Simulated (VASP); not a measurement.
# CdTe (I-4m2) in VASP: single point with PBEsol

Aim: the single point of CdTe with PBEsol.

Program: VASP 6.6.1. These are calculated values, not measurements. Logs are shortened: lines on timing, memory, paths and dates and some standing lists are left out, and cuts for length are marked.

### 1 The cell of the first run

It takes space group I-4m2 (No. 119, tetragonal). The conventional cell has a = 4.635 Å, b = 4.635 Å, c = 6.402 Å, α = 90.00°, β = 90.00°, γ = 90.00°. Cd (site symmetry -4m2) has 4 Te at 2.82 Å within 3.7 Å. Te (site symmetry -4m2) has 4 Cd at 2.82 Å within 3.7 Å.

### 2 Single point, PBEsol

INCAR reads:

```
SYSTEM = CdTe
PREC = Accurate
ENCUT = 500
EDIFF = 1E-6
ISMEAR = 0
SIGMA = 0.01
LREAL = .False.
LASPH = .True.
NELM = 120
ALGO = Normal
ISIF = 2
LWAVE = .False.
LCHARG = .False.
GGA = PS
NBANDS = 16
GGA_COMPAT = .False.
```

KPOINTS reads:

```
regular mesh
0
Gamma
  6 6 6
  0 0 0
```

POSCAR reads:

```
CdTe
1.0
    0.0000000000      3.2777273885      3.2009363844
    3.2777273885      0.0000000000      3.2009363844
    3.2777273885      3.2777273885      0.0000000000
Cd Te
1 1
Direct
    0.0000000000      0.0000000000      0.0000000000
    0.2500000000      0.2500000000      0.2500000000
```

Potentials or basis: VASP PAW PBE potentials, release 64 (Cd, Te).

Command:

```
cat potpaw_PBE.64/Cd/POTCAR potpaw_PBE.64/Te/POTCAR > POTCAR
mpirun -np 1 vasp_std > vasp.out
```

OUTCAR:

```text
SYSTEM = CdTe
   PREC = Accurate
   ENCUT = 500
   EDIFF = 1E-6
   ISMEAR = 0
   LREAL = .False.
   LASPH = .True.
   NELM = 120
   ISIF = 2
   GGA = PS

 ion  position               nearest neighbor table
   1  0.000  0.000  0.000-   2 2.82   2 2.82   2 2.82   2 2.82
   2  0.250  0.250  0.250-   1 2.82   1 2.82   1 2.82   1 2.82

  LATTYP: Found a body centered tetragonal cell.
 ALAT       =     4.6354065266
 C/A-ratio  =     1.3810811915

  Lattice vectors:

 A1 = (   0.0000000000,  -3.2777273885,  -3.2009363844)
 A2 = (   0.0000000000,   3.2777273885,  -3.2009363844)
 A3 = (   3.2777273885,   0.0000000000,   3.2009363844)

Analysis of symmetry for initial positions (statically):
=====================================================================
 Subroutine PRICEL returns:
 Original cell was already a primitive cell.

 Routine SETGRP: Setting up the symmetry group for a
 body centered tetragonal supercell.

 Subroutine GETGRP returns: Found  8 space group operations
 (whereof  8 operations were pure point group operations)
 out of a pool of 16 trial point group operations.

The static configuration has the point symmetry D_2d.

Analysis of symmetry for dynamics (positions and initial velocities):
=====================================================================
 Subroutine PRICEL returns:
 Original cell was already a primitive cell.

 Routine SETGRP: Setting up the symmetry group for a
 body centered tetragonal supercell.

 Subroutine GETGRP returns: Found  8 space group operations
 (whereof  8 operations were pure point group operations)
 out of a pool of 16 trial point group operations.

The dynamic configuration has the point symmetry D_2d.

 Subroutine INISYM returns: Found  8 space group operations
 (whereof  8 operations are pure point group operations),
 and found     1 'primitive' translations

----------------------------------------------------------------------------------------

                                     Primitive cell

  volume of cell :      68.7785

  direct lattice vectors                    reciprocal lattice vectors
     0.000000000  3.277727388  3.200936384    -0.152544718  0.152544718  0.156204291
     3.277727388  0.000000000  3.200936384     0.152544718 -0.152544718  0.156204291
     3.277727388  3.277727388  0.000000000     0.152544718  0.152544718 -0.156204291

  length of vectors
     4.581428879  4.581428879  4.635406527     0.266344819  0.266344819  0.266344819

  position of ions in fractional coordinates (direct lattice)
     0.000000000  0.000000000  0.000000000
     0.250000000  0.250000000  0.250000000

  ion indices of the primitive-cell ions
   primitive index   ion index
                 1           1
                 2           2

----------------------------------------------------------------------------------------

 KPOINTS: regular mesh

Automatic generation of k-mesh.
 Grid dimensions read from file:
 generate k-points for:    6    6    6

 Generating k-lattice:

  Cartesian coordinates                     Fractional coordinates (reciprocal lattice)
    -0.025424120  0.025424120  0.026034049     0.166666667  0.000000000  0.000000000
     0.025424120 -0.025424120  0.026034049     0.000000000  0.166666667  0.000000000
     0.025424120  0.025424120 -0.026034049     0.000000000  0.000000000  0.166666667

  Length of vectors
     0.044390803  0.044390803  0.044390803

  Shift w.r.t. Gamma in fractional coordinates (k-lattice)
     0.000000000  0.000000000  0.000000000

 Subroutine IBZKPT returns following result:
 ===========================================

 Found     30 irreducible k-points:

 Following reciprocal coordinates:
            Coordinates               Weight
  0.000000  0.000000  0.000000      1.000000
  0.166667  0.000000  0.000000      8.000000
  0.333333  0.000000  0.000000      8.000000
  0.500000  0.000000  0.000000      4.000000
  0.166667  0.166667  0.000000      2.000000
  0.333333  0.166667  0.000000      8.000000
[... 16 lines left out ...]
  0.333333  0.000000  0.333333      4.000000
  0.500000 -0.000000  0.333333     16.000000
 [... further k-points ...]
   k-points           NKPTS =     30   k-points in BZ     NKDIM =     30   number of bands    NBANDS=     16
   number of dos      NEDOS =    301   number of ions     NIONS =      2
   total plane-waves  NPLWV =  46656
   dimension x,y,z NGX =    36 NGY =   36 NGZ =   36
   dimension x,y,z NGXF=    72 NGYF=   72 NGZF=   72
   ions per type =               1   1
   NGX,Y,Z   is equivalent  to a cutoff of  13.06, 13.06, 12.91 a.u.
   NGXF,Y,Z  is equivalent  to a cutoff of  26.13, 26.13, 25.82 a.u.
 SYSTEM =  CdTe
   PREC   = accura    normal or accurate (medium, high low for compatibility)
   ISTART =      0    job   : 0-new  1-cont  2-samecut
   ICHARG =      2    charge: 1-file 2-atom 10-const
   ISPIN  =      1    spin polarized calculation?
   LNONCOLLINEAR =      F non collinear calculations
   LSORBIT =      F    spin-orbit coupling
   LASPH  =      T    aspherical Exc in radial PAW
   ENCUT  =  500.0 eV  36.75 Ry    6.06 a.u.   8.35  8.35  8.45*2*pi/ulx,y,z
   NELM   =    120;   NELMIN=  2; NELMDL= -5     # of ELM steps
   EDIFF  = 0.1E-05   stopping-criterion for ELM
   LREAL  =      F    real-space projection
   EDIFFG = 0.1E-04   stopping-criterion for IOM
   NSW    =      0    number of steps for IOM
   IBRION =     -1    ionic relax: 0-MD 1-quasi-New 2-CG
   NFREE  =      0    steps in history (QN), initial steepest desc. (CG)
   ISIF   =      2    stress and relaxation
   ISYM   =      2    0-nonsym 1-usesym 2-fastsym
   POTIM  = 0.5000    time-step for ionic-motion
   TEBEG  =    0.0;   TEEND  =   0.0 temperature during run
   PSTRESS=    0.0 pullay stress
   NELECT =      18.0000    total number of electrons
   NUPDOWN=      -1.0000    fix difference up-down
   EMIN   =  10.00;   EMAX   =-10.00  energy-range for DOS
   EFERMI =   0.00;   METHOD = LEGACY
   ISMEAR =     0;   SIGMA  =   0.01  broadening in eV -4-tet -1-fermi 0-gaus
   EFERMI_NEDOS =   21; number of points for ismear=-14 and -15
   IALGO  =     38    algorithm
   IMIX   =      4    mixing-type and parameters
     AMIX     =   0.40;   BMIX     =  1.00
     AMIX_MAG =   1.60;   BMIX_MAG =  1.00
  volume/ion in A,a.u.               =      34.39       232.07
  Fermi-wavevector in a.u.,A,eV,Ry     =   1.047164  1.978853 14.919506  1.096553
  Thomas-Fermi vector in A             =   2.182033
   LORBIT       =      0    0 simple, 1 ext, 2 COOP (PROOUT), +10 PAW based schemes
   GGA     = PS    functional components
   LHFCALC =     F    Hartree Fock is set to
   AEXX    =    0.0000 exact exchange contribution
   IVDW    =     0    specifies the selected vdW correction
   LEPSILON=     F    determine dielectric tensor
   LRPA    =     F    only Hartree local field effects (RPA)
 non-spin polarized calculation
 Gauss-broadening in eV      SIGMA  =   0.01
  energy-cutoff  :      500.00
  volume of cell :       68.78
 maximum number of plane-waves:      1767
 NGX is ok and might be reduce to    36

 number of electron      18.0000000 magnetization

 Free energy of the ion-electron system (eV)
  ---------------------------------------------------
  ext. energy  EPLUGINS =         0.00000000
  ---------------------------------------------------
  free energy    TOTEN  =        -5.48231174 eV

  energy without entropy =       -5.48231174  energy(sigma->0) =       -5.48231174

 E-fermi :   2.2602     XC(G=0):  -8.7334

 val. band max:        2.1681265928   @ k =   0.0000   0.0000   0.0000
 cond. band min:       2.7460408163   @ k =   0.0000   0.0000   0.0000
 fundamental gap:      0.5779142235
 Fermi energy:         2.2602335392

 k-point     1 :       0.0000    0.0000    0.0000
  band No.  band energies     occupation
      1      -9.0315      2.00000
      2      -6.1054      2.00000
      3      -6.1054      2.00000
      4      -6.1000      2.00000
      5      -5.8491      2.00000
      6      -5.8450      2.00000
[... 8 lines left out ...]
     15      11.2793      0.00000
     16      11.5891      0.00000

 k-point     2 :       0.1667    0.0000    0.0000
  band No.  band energies     occupation
      1      -8.9322      2.00000
      2      -6.0872      2.00000
      3      -6.0835      2.00000
      4      -6.0230      2.00000
      5      -5.8495      2.00000
      6      -5.8467      2.00000
[... 8 lines left out ...]
     15      10.4435      0.00000
     16      10.6555      0.00000

 k-point     3 :       0.3333    0.0000    0.0000
  band No.  band energies     occupation
      1      -8.7328      2.00000
      2      -6.0563      2.00000
      3      -6.0512      2.00000
      4      -5.8459      2.00000
      5      -5.8436      2.00000
      6      -5.7510      2.00000
[... 8 lines left out ...]
     15      10.9405      0.00000
     16      10.9464      0.00000

 k-point     4 :       0.5000    0.0000    0.0000
  band No.  band energies     occupation
      1      -8.6347      2.00000
      2      -6.0446      2.00000
      3      -6.0384      2.00000
      4      -5.8406      2.00000
      5      -5.8363      2.00000
      6      -5.5094      2.00000
[... 8 lines left out ...]
     15      12.2743      0.00000
     16      12.4294      0.00000
[... 324 lines left out ...]
 k-point    22 :      -0.3333    0.5000    0.1667
  band No.  band energies     occupation
      1      -8.5108      2.00000
      2      -5.9753      2.00000
      3      -5.9736      2.00000
      4      -5.8978      2.00000
      5      -5.8331      2.00000
      6      -5.3011      2.00000
[... 8 lines left out ...]
     15      13.1303      0.00000
     16      13.3712      0.00000

 k-point    23 :       0.3333    0.0000    0.3333
  band No.  band energies     occupation
      1      -8.6414      2.00000
      2      -5.9921      2.00000
      3      -5.9802      2.00000
      4      -5.9346      2.00000
      5      -5.8250      2.00000
      6      -5.6736      2.00000
[... 8 lines left out ...]
     15      12.3810      0.00000
     16      13.9115      0.00000

 k-point    24 :       0.5000   -0.0000    0.3333
  band No.  band energies     occupation
      1      -8.5471      2.00000
      2      -5.9871      2.00000
      3      -5.9639      2.00000
      4      -5.9099      2.00000
      5      -5.8263      2.00000
      6      -5.4311      2.00000
[... 8 lines left out ...]
     15      12.7335      0.00000
     16      13.4921      0.00000

 [... further k-points ...]

------------------------ aborting loop because EDIFF is reached ----------------------------------------

  FORCE on cell =-STRESS in cart. coord.  units (eV):
  Direction    XX          YY          ZZ          XY          YZ          ZX
  --------------------------------------------------------------------------------------
  -------------------------------------------------------------------------------------
  Total       -0.1027089     -0.1027089      0.0654545      0.0000000      0.0000000      0.0000000
  in kB       -2.3925765     -2.3925765      1.5247449      0.0000000      0.0000000      0.0000000
  external PRESSURE =      -1.0868027 kB  Pullay stress =       0.0000000 kB

 VOLUME and BASIS-vectors are now :
 -----------------------------------------------------------------------------
  energy-cutoff  :      500.00
  volume of cell :       68.78
      direct lattice vectors                 reciprocal lattice vectors
     0.000000000  3.277727388  3.200936384    -0.152544718  0.152544718  0.156204291
     3.277727388  0.000000000  3.200936384     0.152544718 -0.152544718  0.156204291
     3.277727388  3.277727388  0.000000000     0.152544718  0.152544718 -0.156204291

 POSITION                                       TOTAL-FORCE (eV/Angst)
 -----------------------------------------------------------------------------------
      0.00000      0.00000      0.00000         0.000000      0.000000     -0.000000
      1.63886      1.63886      1.60047        -0.000000     -0.000000      0.000000
 -----------------------------------------------------------------------------------
    total drift:                                0.000000      0.000000      0.000000

  FREE ENERGIE OF THE ION-ELECTRON SYSTEM (eV)
  ---------------------------------------------------
  free  energy   TOTEN  =        -5.4823117439 eV

  energy  without entropy=       -5.4823117439  energy(sigma->0) =       -5.48231174
```

Run time: 32 s. Hardware: 1 thread of AMD EPYC 7R13 (Zen 3), shared host; peak memory 0.18 GiB.

Results:

```
Free energy            : -5.4823 eV
Pressure               : -0.1 GPa
Band gap on the k mesh : 0.58 eV
```

Stress tensor (GPa, compression positive):
```
-0.24  0.00  0.00
 0.00 -0.24  0.00
 0.00  0.00  0.15
```

Caveat: semilocal functionals underestimate gaps, and a narrow one can read as zero; the PAW data sets were made with another functional, which shifts forces and pressure a little; spin-orbit coupling is left out, which moves the levels of the heavy elements.
